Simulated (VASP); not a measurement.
# BaB2 (P6/mmm) in VASP: single point with PBE

Aim: the single point of BaB2 with PBE.

Program: VASP 6.6.1. These are calculated values, not measurements. Logs are shortened: lines on timing, memory, paths and dates and some standing lists are left out, and cuts for length are marked.

## (1) The cell of the first run

Symmetry: P6/mmm, No. 191, hexagonal system. Conventional cell: a = 3.256 Å, b = 3.256 Å, c = 4.979 Å, α = 90.00°, β = 90.00°, γ = 120.00°. Within 4.1 Å of Ba (site symmetry 6/mmm) lie 12 B at 3.12 Å and 6 Ba at 3.26 Å. Within 2.5 Å of B (site symmetry -6m2) lie 3 B at 1.88 Å.

## (2) Single point, PBE

POSCAR

```
BaB2
1.0
    3.2556867360      0.0000000000      0.0000000000
   -1.6278433680      2.8195074202      0.0000000000
    0.0000000000      0.0000000000      4.9788888758
Ba B
1 2
Direct
    0.0000000000      0.0000000000      0.0000000000
    0.3333333333      0.6666666667      0.5000000000
    0.6666666667      0.3333333333      0.5000000000
```

INCAR.step1

```
PREC = Accurate
ENCUT = 520
EDIFF = 1E-7
ISMEAR = 0
SIGMA = 0.05
LREAL = F
LASPH = T
NELM = 100
ALGO = Normal
ISIF = 2
LWAVE = F
LCHARG = T
GGA = PE
NBANDS = 15
```

KPOINTS.step1

```
Automatic mesh
0
Gamma
  12 12 8
```

INCAR.step2

```
PREC = Accurate
ENCUT = 520
EDIFF = 1E-7
ISMEAR = -5
SIGMA = 0.05
LREAL = F
LASPH = T
NELM = 100
ALGO = Normal
ISIF = 2
LWAVE = F
LCHARG = F
GGA = PE
LORBIT = 11
NEDOS = 1001
ICHARG = 11
```

KPOINTS.step2

```
Automatic mesh
0
Gamma
  18 18 12
```

Potentials or basis: VASP PAW PBE potentials, release 64 (Ba_sv, B).

On the command line:

```bash
cat potpaw_PBE.64/Ba_sv/POTCAR potpaw_PBE.64/B/POTCAR > POTCAR
cp INCAR.step1 INCAR
cp KPOINTS.step1 KPOINTS
mpirun -np 1 vasp_std > vasp.out
cp INCAR.step2 INCAR
cp KPOINTS.step2 KPOINTS
mpirun -np 1 vasp_std > vasp.out
```

OUTCAR:

```text
PREC = Accurate
   ENCUT = 520
   EDIFF = 1E-7
   ISMEAR = -5
   LREAL = F
   LASPH = T
   NELM = 100
   ISIF = 2
   GGA = PE
   LORBIT = 11
   ICHARG = 11

 ion  position               nearest neighbor table
   1  0.000  0.000  0.000-   2 3.12   3 3.12   2 3.12   3 3.12   3 3.12   3 3.12   2 3.12   2 3.12
                             3 3.12   3 3.12   2 3.12   2 3.12
   2  0.333  0.667  0.500-   3 1.88   3 1.88   3 1.88   1 3.12   1 3.12   1 3.12   1 3.12   1 3.12
                             1 3.12
   3  0.667  0.333  0.500-   2 1.88   2 1.88   2 1.88   1 3.12   1 3.12   1 3.12   1 3.12   1 3.12
                             1 3.12

  LATTYP: Found a hexagonal cell.
 ALAT       =     3.2556867360
 C/A-ratio  =     1.5292899101

  Lattice vectors:

 A1 = (   3.2556867360,   0.0000000000,   0.0000000000)
 A2 = (  -1.6278433680,   2.8195074202,   0.0000000000)
 A3 = (   0.0000000000,   0.0000000000,   4.9788888758)

Analysis of symmetry for initial positions (statically):
=====================================================================
 Subroutine PRICEL returns:
 Original cell was already a primitive cell.

 Routine SETGRP: Setting up the symmetry group for a
 hexagonal supercell.

 Subroutine GETGRP returns: Found 24 space group operations
 (whereof 24 operations were pure point group operations)
 out of a pool of 24 trial point group operations.

The static configuration has the point symmetry D_6h.

Analysis of symmetry for dynamics (positions and initial velocities):
=====================================================================
 Subroutine PRICEL returns:
 Original cell was already a primitive cell.

 Routine SETGRP: Setting up the symmetry group for a
 hexagonal supercell.

 Subroutine GETGRP returns: Found 24 space group operations
 (whereof 24 operations were pure point group operations)
 out of a pool of 24 trial point group operations.

The dynamic configuration has the point symmetry D_6h.

 Subroutine INISYM returns: Found 24 space group operations
 (whereof 24 operations are pure point group operations),
 and found     1 'primitive' translations

----------------------------------------------------------------------------------------

                                     Primitive cell

  volume of cell :      45.7034

  direct lattice vectors                    reciprocal lattice vectors
     3.255686736  0.000000000  0.000000000     0.307154859  0.177335940  0.000000000
    -1.627843368  2.819507420  0.000000000     0.000000000  0.354671881  0.000000000
     0.000000000  0.000000000  4.978888876     0.000000000  0.000000000  0.200848026

  length of vectors
     3.255686736  3.255686736  4.978888876     0.354671881  0.354671881  0.200848026

  position of ions in fractional coordinates (direct lattice)
     0.000000000  0.000000000  0.000000000
     0.333333333  0.666666667  0.500000000
     0.666666667  0.333333333  0.500000000

  ion indices of the primitive-cell ions
   primitive index   ion index
                 1           1
                 2           2
                 3           3

----------------------------------------------------------------------------------------

 KPOINTS: Automatic mesh

Automatic generation of k-mesh.
 Grid dimensions read from file:
 generate k-points for:   18   18   12

 Generating k-lattice:

  Cartesian coordinates                     Fractional coordinates (reciprocal lattice)
     0.017064159  0.009851997  0.000000000     0.055555556  0.000000000  0.000000000
     0.000000000  0.019703993  0.000000000     0.000000000  0.055555556  0.000000000
     0.000000000  0.000000000  0.016737335     0.000000000  0.000000000  0.083333333

  Length of vectors
     0.019703993  0.019703993  0.016737335

  Shift w.r.t. Gamma in fractional coordinates (k-lattice)
     0.000000000  0.000000000  0.000000000

 TETIRR: Found   3954 inequivalent tetrahedra from    23328

 Subroutine IBZKPT returns following result:
 ===========================================

 Found    259 irreducible k-points:

 Following reciprocal coordinates:
            Coordinates               Weight
  0.000000  0.000000  0.000000      1.000000
  0.055556  0.000000  0.000000      6.000000
  0.111111  0.000000  0.000000      6.000000
  0.166667  0.000000  0.000000      6.000000
  0.222222  0.000000  0.000000      6.000000
  0.277778  0.000000  0.000000      6.000000
[... 16 lines left out ...]
  0.333333  0.111111  0.000000     12.000000
  0.388889  0.111111  0.000000     12.000000
 [... further k-points ...]
   k-points           NKPTS =    259   k-points in BZ     NKDIM =    259   number of bands    NBANDS=     12
   number of dos      NEDOS =   1001   number of ions     NIONS =      3
   total plane-waves  NPLWV =  23040
   dimension x,y,z NGX =    24 NGY =   24 NGZ =   40
   dimension x,y,z NGXF=    48 NGYF=   48 NGZF=   80
   ions per type =               1   2
   NGX,Y,Z   is equivalent  to a cutoff of  12.26, 12.26, 13.36 a.u.
   NGXF,Y,Z  is equivalent  to a cutoff of  24.51, 24.51, 26.71 a.u.
 SYSTEM =  unknown system
   PREC   = accura    normal or accurate (medium, high low for compatibility)
   ISTART =      0    job   : 0-new  1-cont  2-samecut
   ICHARG =     11    charge: 1-file 2-atom 10-const
   ISPIN  =      1    spin polarized calculation?
   LNONCOLLINEAR =      F non collinear calculations
   LSORBIT =      F    spin-orbit coupling
   LASPH  =      T    aspherical Exc in radial PAW
   ENCUT  =  520.0 eV  38.22 Ry    6.18 a.u.   6.05  6.05  9.26*2*pi/ulx,y,z
   NELM   =    100;   NELMIN=  2; NELMDL=  0     # of ELM steps
   EDIFF  = 0.1E-06   stopping-criterion for ELM
   LREAL  =      F    real-space projection
   EDIFFG = 0.1E-05   stopping-criterion for IOM
   NSW    =      0    number of steps for IOM
   IBRION =     -1    ionic relax: 0-MD 1-quasi-New 2-CG
   NFREE  =      0    steps in history (QN), initial steepest desc. (CG)
   ISIF   =      2    stress and relaxation
   ISYM   =      2    0-nonsym 1-usesym 2-fastsym
   POTIM  = 0.5000    time-step for ionic-motion
   TEBEG  =    0.0;   TEEND  =   0.0 temperature during run
   PSTRESS=    0.0 pullay stress
   NELECT =      16.0000    total number of electrons
   NUPDOWN=      -1.0000    fix difference up-down
   EMIN   =  10.00;   EMAX   =-10.00  energy-range for DOS
   EFERMI =   0.00;   METHOD = LEGACY
   ISMEAR =    -5;   SIGMA  =   0.05  broadening in eV -4-tet -1-fermi 0-gaus
   EFERMI_NEDOS =   21; number of points for ismear=-14 and -15
   IALGO  =     38    algorithm
   IMIX   =      4    mixing-type and parameters
     AMIX     =   0.40;   BMIX     =  1.00
     AMIX_MAG =   1.60;   BMIX_MAG =  1.00
  volume/ion in A,a.u.               =      15.23       102.81
  Fermi-wavevector in a.u.,A,eV,Ry     =   1.153804  2.180374 18.112944  1.331264
  Thomas-Fermi vector in A             =   2.290445
   LORBIT       =     11    0 simple, 1 ext, 2 COOP (PROOUT), +10 PAW based schemes
   GGA     = PE    functional components
   LHFCALC =     F    Hartree Fock is set to
   AEXX    =    0.0000 exact exchange contribution
   IVDW    =     0    specifies the selected vdW correction
   LEPSILON=     F    determine dielectric tensor
   LRPA    =     F    only Hartree local field effects (RPA)
 non-spin polarized calculation
 Fermi weights with tetrahedron method with Bloechl corrections
  energy-cutoff  :      520.00
  volume of cell :       45.70
 maximum number of plane-waves:      1252

 number of electron      16.0000001 magnetization

 Free energy of the ion-electron system (eV)
  ---------------------------------------------------
  ext. energy  EPLUGINS =         0.00000000
  ---------------------------------------------------
  free energy    TOTEN  =       -14.02947169 eV

  energy without entropy =      -14.02947169  energy(sigma->0) =      -14.02947169

 E-fermi :   4.5456     XC(G=0): -10.7359

 val. band max:        4.5943933535   @ k =   0.0556   0.0556   0.1667
 cond. band min:       4.5284618712   @ k =   0.3333   0.3333   0.2500
 fundamental gap:     -0.0659314823
 Fermi energy:         4.5456110163

 k-point     1 :       0.0000    0.0000    0.0000
  band No.  band energies     occupation
      1     -23.7857      2.00000
      2      -8.9827      2.00000
      3      -6.7045      2.00000
      4      -6.7045      2.00000
      5      -5.2929      2.00000
      6       3.7403      2.00000
      7       4.8308      0.00000
      8       5.1759      0.00000
      9       5.1759      0.00000
     10       8.5581      0.00000
     11       8.5581      0.00000
     12      10.9450      0.00000

 k-point     2 :       0.0556    0.0000    0.0000
  band No.  band energies     occupation
      1     -23.7617      2.00000
      2      -8.9544      2.00000
      3      -6.8919      2.00000
      4      -6.7401      2.00000
      5      -5.2204      2.00000
      6       3.7079      2.00000
      7       4.9316     -0.17193
      8       5.0312      0.00000
      9       5.1303      0.00000
     10       8.3155      0.00000
     11       8.6344      0.00000
     12      11.2571      0.00000
[... 301 lines left out ...]
 k-point    23 :       0.3333    0.1111    0.0000
  band No.  band energies     occupation
      1     -22.9625      2.00000
      2     -10.4469      2.00000
      3      -8.0150      2.00000
      4      -7.9792      2.00000
      5      -2.8410      2.00000
      6       0.1492      2.00000
      7       2.3838      2.00000
      8       3.0157      2.00000
      9       4.9290     -0.04255
     10       6.6905      0.00000
     11      10.4955      0.00000
     12      11.1475      0.00000

 k-point    24 :       0.3889    0.1111    0.0000
  band No.  band energies     occupation
      1     -22.8778      2.00000
      2     -10.7167      2.00000
      3      -8.1193      2.00000
      4      -7.8715      2.00000
      5      -2.2229      2.00000
      6      -0.6401      2.00000
      7       2.2190      2.00000
      8       2.8757      2.00000
      9       4.7295      0.33300
     10       6.3949      0.00000
     11      10.8667      0.00000
     12      11.1983      0.00000

 [... further k-points ...]

------------------------ aborting loop because EDIFF is reached ----------------------------------------

  FORCE on cell =-STRESS in cart. coord.  units (eV):
  Direction    XX          YY          ZZ          XY          YZ          ZX
  --------------------------------------------------------------------------------------
  -------------------------------------------------------------------------------------
  Total        0.9873624      0.9873624     -0.1440072      0.0000000      0.0000000      0.0000000
  in kB       34.6129704     34.6129704     -5.0483168      0.0000000      0.0000000      0.0000000
  external PRESSURE =      21.3925413 kB  Pullay stress =       0.0000000 kB

 VOLUME and BASIS-vectors are now :
 -----------------------------------------------------------------------------
  energy-cutoff  :      520.00
  volume of cell :       45.70
      direct lattice vectors                 reciprocal lattice vectors
     3.255686736  0.000000000  0.000000000     0.307154859  0.177335940  0.000000000
    -1.627843368  2.819507420  0.000000000     0.000000000  0.354671881  0.000000000
     0.000000000  0.000000000  4.978888876     0.000000000  0.000000000  0.200848026

 POSITION                                       TOTAL-FORCE (eV/Angst)
 -----------------------------------------------------------------------------------
      0.00000      0.00000      0.00000        -0.000000      0.000000      0.000000
     -0.00000      1.87967      2.48944        -0.000000     -0.000000      0.000000
      1.62784      0.93984      2.48944         0.000000      0.000000      0.000000
 -----------------------------------------------------------------------------------
    total drift:                               -0.000000      0.000000     -0.000000

  FREE ENERGIE OF THE ION-ELECTRON SYSTEM (eV)
  ---------------------------------------------------
  free  energy   TOTEN  =       -14.0294716946 eV

  energy  without entropy=      -14.0294716946  energy(sigma->0) =      -14.02947169

 total charge

# of ion       s       p       d       tot
------------------------------------------
    1        2.031   5.553   0.670   8.254
    2        0.685   1.050   0.000   1.734
    3        0.685   1.050   0.000   1.734
--------------------------------------------------
tot          3.400   7.652   0.670  11.722
```

It took 68 s on 1 thread of Intel Xeon Platinum 8488C (Sapphire Rapids), shared host; peak memory 0.28 GiB.

What came out:

| Quantity | Value |
| --- | --- |
| Valence electrons inside the program's atomic spheres | Ba 8.25; B 1.73 |

Caveat: spin-orbit coupling is left out, which moves the levels of the heavy elements.
